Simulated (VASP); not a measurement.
# Hf4Si4HO16 (a cell with a defect) in VASP: further runs

The runs below take Hf4Si4HO16 (a cell with a defect) through single point, with PBE.

Program: VASP 6.6.1. These are calculated values, not measurements. Logs are shortened: lines on timing, memory, paths and dates and some standing lists are left out, and cuts for length are marked.

## (1) The cell of the first run

The cell holds a defect, 25 atoms: a = 6.647 Å, b = 6.647 Å, c = 6.015 Å, α = 90.00°, β = 90.00°, γ = 90.00°.

## (2) Single point, PBE, collinear spin

File INCAR:

```
SYSTEM = Hf4Si4HO16
ALGO = Normal
EDIFF = 1E-6
ENCUT = 520
GGA = PE
GGA_COMPAT = .False.
ISIF = 2
ISMEAR = -1
ISPIN = 2
LASPH = .True.
LCHARG = .False.
LMAXMIX = 4
LORBIT = 11
LREAL = .False.
LWAVE = .False.
MAGMOM = 0 0.03 0 0 0 0 0 0 0 0.01 0 0 0.01 0.1 0.02 0 0 0.02 0.01 0.1 0 0 0 0.01 0.54
NBANDS = 98
NELM = 200
NUPDOWN = 1.0
PREC = Accurate
SIGMA = 0.01
```

File KPOINTS:

```
k-points
0
Gamma
  1 1 1
  0 0 0
```

File POSCAR:

```
Hf4Si4HO16
1.0
    6.6465279200      0.0000000000      0.0000000000
    0.0000000000      6.6465279200      0.0000000000
    0.0000000000      0.0000000000      6.0147349600
Hf Si O H
4 4 16 1
Direct
   -0.0048230544      0.0052743709     -0.0005088196
    0.5134427456      0.4871051538      0.4994333163
    0.0113912654      0.5067940114      0.2504076673
    0.4936540553     -0.0108566570      0.7485668945
    0.0108383782      0.5090990718      0.7507205751
    0.4913915472     -0.0102280399      0.2482613832
   -0.0008754526      0.0013321611      0.4994902565
    0.5083722361      0.4921907720     -0.0005393202
    0.0051474615      0.8174470304      0.3224424760
    0.5098349241      0.3049764557      0.8237572166
    0.1974546458      0.5035716228      0.5759575966
    0.6868198535     -0.0006430341      0.0853207571
    0.3097299056     -0.0097387731      0.0670622338
    0.8232159239      0.5385350796      0.5794751172
    0.0029784083      0.1931057266      0.3297029321
    0.5082353985      0.6830518812      0.8308862800
    0.3175387425      0.4924848665      0.1681022550
    0.8073982380     -0.0024310922      0.6693530650
    0.0101621260      0.6907463534      0.9319369431
    0.4617509190      0.1773757808      0.4194849340
    0.0014213621      0.3136653956      0.9136732153
    0.4971348706      0.8031607049      0.4230252045
    0.1830340804     -0.0048553577      0.6765036678
    0.6955893077      0.4905362192      0.1751632886
    0.7341013947      0.2662387975      0.4994681952
```

Potentials or basis: VASP PAW PBE potentials, release 64 (Hf_pv, Si, O, H).

Run with:

```sh
cat potpaw_PBE.64/Hf_pv/POTCAR potpaw_PBE.64/Si/POTCAR potpaw_PBE.64/O/POTCAR potpaw_PBE.64/H/POTCAR > POTCAR
mpirun -np 1 vasp_gam > vasp.out
```

OUTCAR:

```text
SYSTEM = Hf4Si4HO16
   EDIFF = 1E-6
   ENCUT = 520
   GGA = PE
   ISIF = 2
   ISMEAR = -1
   ISPIN = 2
   LASPH = .True.
   LORBIT = 11
   LREAL = .False.
   NELM = 200
   NUPDOWN = 1.0
   PREC = Accurate

 ion  position               nearest neighbor table
   1  0.995  0.005  0.999-  12 2.11  21 2.11  19 2.13  13 2.13   9 2.31  23 2.31  18 2.35  15 2.35
                             7 3.01   7 3.01   4 3.64   3 3.64   3 3.66   4 3.66
   2  0.513  0.487  0.499-  25 2.08  20 2.14  14 2.14  11 2.15  22 2.15  24 2.30  10 2.30  17 2.38
                            16 2.38   8 3.01   8 3.01   3 3.64   4 3.64   3 3.66   4 3.66
   3  0.011  0.507  0.250-  17 2.10   9 2.11  15 2.14  24 2.15  19 2.27  11 2.32  14 2.35  21 2.40
                             5 3.01   5 3.01   2 3.64   1 3.64   2 3.66   1 3.66
   4  0.494  0.989  0.749-  16 2.10  23 2.11  18 2.14  10 2.15  13 2.27  22 2.32  20 2.35  12 2.40
                             6 3.01   6 3.01   2 3.64   1 3.64   2 3.66   1 3.66
   5  0.011  0.509  0.751-  11 1.63  19 1.63  21 1.63  14 1.63   3 3.01   3 3.01
   6  0.491  0.990  0.248-  22 1.63  13 1.63  12 1.63  20 1.63   4 3.01   4 3.01
   7  0.999  0.001  0.499-   9 1.62  23 1.62  15 1.63  18 1.63   1 3.01   1 3.01
   8  0.508  0.492  0.999-  16 1.62  17 1.62  10 1.63  24 1.63   2 3.01   2 3.01
   9  0.005  0.817  0.322-   7 1.62   3 2.11   1 2.31
  10  0.510  0.305  0.824-   8 1.63   4 2.15   2 2.30
  11  0.197  0.504  0.576-   5 1.63   2 2.15   3 2.32
  12  0.687  0.999  0.085-   6 1.63   1 2.11   4 2.40
  13  0.310  0.990  0.067-   6 1.63   1 2.13   4 2.27
  14  0.823  0.539  0.579-   5 1.63   2 2.14   3 2.35
[... 8 lines left out ...]
  23  0.183  0.995  0.677-   7 1.62   4 2.11   1 2.31
  24  0.696  0.491  0.175-   8 1.63   3 2.15   2 2.30
  25  0.734  0.266  0.499-   2 2.08

  LATTYP: Found a simple tetragonal cell.
 ALAT       =     6.6465279200
 C/A-ratio  =     0.9049439094

  Lattice vectors:

 A1 = (   6.6465279200,   0.0000000000,   0.0000000000)
 A2 = (   0.0000000000,   6.6465279200,   0.0000000000)
 A3 = (   0.0000000000,   0.0000000000,   6.0147349600)

Analysis of symmetry for initial positions (statically):
=====================================================================
 Subroutine PRICEL returns:
 Original cell was already a primitive cell.

 Routine SETGRP: Setting up the symmetry group for a
 simple tetragonal supercell.

 Subroutine GETGRP returns: Found  1 space group operations
 (whereof  1 operations were pure point group operations)
 out of a pool of 16 trial point group operations.

The static configuration has the point symmetry C_1 .

Analysis of symmetry for dynamics (positions and initial velocities):
=====================================================================
 Subroutine PRICEL returns:
[... 189 lines left out ...]
  free energy    TOTEN  =      -214.67919620 eV

  energy without entropy =     -214.67919620  energy(sigma->0) =     -214.67919620

 E-fermi :   3.4984     XC(G=0): -11.0141

 val. band max:        4.8698211586   @ k =   0.0000   0.0000   0.0000
 cond. band min:       6.6404758214   @ k =   0.0000   0.0000   0.0000
 fundamental gap:      1.7706546628
 Fermi energy:         5.1967002681

 spin component 1

 k-point     1 :       0.0000    0.0000    0.0000
  band No.  band energies     occupation
      1     -26.5740      1.00000
      2     -26.5722      1.00000
      3     -26.5375      1.00000
      4     -26.5328      1.00000
      5     -26.5075      1.00000
      6     -26.5073      1.00000
[... 80 lines left out ...]
     87       9.4754      0.00000
     88       9.6838      0.00000
 Fermi energy:         3.4984049689

 spin component 2

 k-point     1 :       0.0000    0.0000    0.0000
  band No.  band energies     occupation
      1     -26.5729      1.00000
      2     -26.5718      1.00000
      3     -26.5351      1.00000
      4     -26.5251      1.00000
      5     -26.5079      1.00000
      6     -26.5073      1.00000
[... 80 lines left out ...]
     87       9.4970      0.00000
     88       9.7126      0.00000
 [bands above 88 left out]

------------------------ aborting loop because EDIFF is reached ----------------------------------------

  FORCE on cell =-STRESS in cart. coord.  units (eV):
  Direction    XX          YY          ZZ          XY          YZ          ZX
  --------------------------------------------------------------------------------------
  -------------------------------------------------------------------------------------
  Total       -3.9245512     -3.9302776      8.3871127      1.8181478      1.1761738      1.1778562
  in kB      -23.6643411    -23.6988702     50.5727884     10.9631055      7.0921175      7.1022620
  external PRESSURE =       1.0698590 kB  Pullay stress =       0.0000000 kB

 VOLUME and BASIS-vectors are now :
 -----------------------------------------------------------------------------
  energy-cutoff  :      520.00
  volume of cell :      265.71
      direct lattice vectors                 reciprocal lattice vectors
     6.646527920  0.000000000  0.000000000     0.150454495  0.000000000  0.000000000
     0.000000000  6.646527920  0.000000000     0.000000000  0.150454495  0.000000000
     0.000000000  0.000000000  6.014734960     0.000000000  0.000000000  0.166258365

 POSITION                                       TOTAL-FORCE (eV/Angst)
 -----------------------------------------------------------------------------------
      6.61447      0.03506      6.01167         0.017368     -0.015439     -0.000053
      3.41261      3.23756      3.00396        -0.013524      0.013333      0.001881
      0.07571      3.36842      1.50614         0.017690      0.017560     -0.003401
      3.28109      6.57437      4.50243        -0.016980     -0.016009      0.004135
      0.07204      3.38374      4.51539         0.014574      0.001561      0.008605
      3.26605      6.57855      1.49323        -0.002517     -0.015721     -0.009448
[... 17 lines left out ...]
      4.62325      3.26036      1.05356         0.126369      0.006591      0.123572
      4.87923      1.76956      3.00417        -0.016095      0.016699     -0.000106
 -----------------------------------------------------------------------------------
    total drift:                               -0.000296     -0.000157      0.000215

  FREE ENERGIE OF THE ION-ELECTRON SYSTEM (eV)
  ---------------------------------------------------
  free  energy   TOTEN  =      -214.6791962039 eV

  energy  without entropy=     -214.6791962039  energy(sigma->0) =     -214.67919620

 total charge

# of ion       s       p       d       tot
------------------------------------------
    1        0.259   6.587   1.287   8.133
    2        0.258   6.572   1.306   8.137
    3        0.258   6.586   1.286   8.131
    4        0.258   6.586   1.286   8.131
    5        0.652   1.020   0.000   1.672
    6        0.652   1.020   0.000   1.672
[... 17 lines left out ...]
   24        1.546   3.616   0.000   5.162
   25        0.441   0.010   0.000   0.451
--------------------------------------------------
tot         28.845  88.303   5.165 122.312

 magnetization (x)

# of ion       s       p       d       tot
------------------------------------------
    1        0.001  -0.000   0.003   0.004
    2        0.003   0.010   0.052   0.065
    3       -0.000  -0.001  -0.001  -0.002
    4       -0.000  -0.001  -0.001  -0.002
    5       -0.000   0.000   0.000   0.000
    6       -0.000   0.000   0.000   0.000
[... 17 lines left out ...]
   24        0.001   0.007   0.000   0.008
   25        0.299   0.002   0.000   0.300
--------------------------------------------------
tot          0.334   0.268   0.053   0.656
```

stdout:

```text
POSCAR found type information on POSCAR HfSiO H
 POSCAR found :  4 types and      25 ions
 scaLAPACK will be used
 -----------------------------------------------------------------------------
|                                                                             |
|                                                                             |
|     You have a (more or less) 'large supercell' and for larger cells it     |
|     might be more efficient to use real-space projection operators.         |
|     Therefore, try LREAL= Auto in the INCAR file.                           |
|     Mind: For very accurate calculation, you might also keep the            |
|     reciprocal projection scheme (i.e. LREAL=.FALSE.).                      |
|                                                                             |
 -----------------------------------------------------------------------------

 LDA part: xc-table for (Slater+PW92), standard interpolation
 POSCAR, INCAR and KPOINTS ok, starting setup
 FFT: planning ... GRIDC
 FFT: planning ... GRID_SOFT
 FFT: planning ... GRID
 WAVECAR not read
 entering main loop
```

Wall time 58 s (1 thread of Intel Xeon 8481C, shared host); peak memory 0.43 GiB.

Results:

```
Free energy                                           : -214.6792 eV
Pressure                                              : 0.1 GPa
Largest force                                         : 0.189 eV/Å
Net moment                                            : 1.00 μB per cell
Site moments                                          : Hf +0.00, +0.07, -0.00 (each value once); Si +0.00, -0.00 (each value once); O +0.00, +0.01, -0.00, +0.10, +0.02 (each value once); H +0.30 μB
Valence electrons inside the program's atomic spheres : Hf 8.13, 8.14 (each value once); Si 1.67; O 5.18, 5.16, 5.15, 5.17 (each value once); H 0.45
```

Forces on the atoms (eV/Å):
```
Hf   0.017 -0.015  0.000
Hf  -0.014  0.013  0.002
Hf   0.018  0.018 -0.003
Hf  -0.017 -0.016  0.004
Si   0.015  0.002  0.009
Si  -0.003 -0.016 -0.009
Si   0.003 -0.002  0.001
Si   0.001 -0.003  0.001
O    0.000 -0.143 -0.123
O   -0.005 -0.126 -0.123
O    0.122 -0.010 -0.115
O    0.148  0.006 -0.105
O   -0.125  0.009 -0.126
O   -0.132 -0.029 -0.114
O   -0.002  0.139 -0.111
O   -0.008  0.155 -0.107
O   -0.154  0.008  0.106
O   -0.139  0.002  0.110
O   -0.009  0.125  0.126
O    0.030  0.131  0.114
O   -0.007 -0.149  0.105
O    0.009 -0.123  0.115
O    0.144  0.001  0.122
O    0.126  0.007  0.124
H   -0.016  0.017  0.000
```

Stress tensor (GPa, compression positive):
```
-2.37  1.10  0.71
 1.10 -2.37  0.71
 0.71  0.71  5.06
```

Caveat: the k points lie up to 1.04 Å⁻¹ apart, too coarse for converged energies, forces and pressures; spin-orbit coupling is left out, which moves the levels of the heavy elements; the total moment is fixed, so each spin has its own Fermi level and the state may be an excited one.

[end of part 1 of 2]
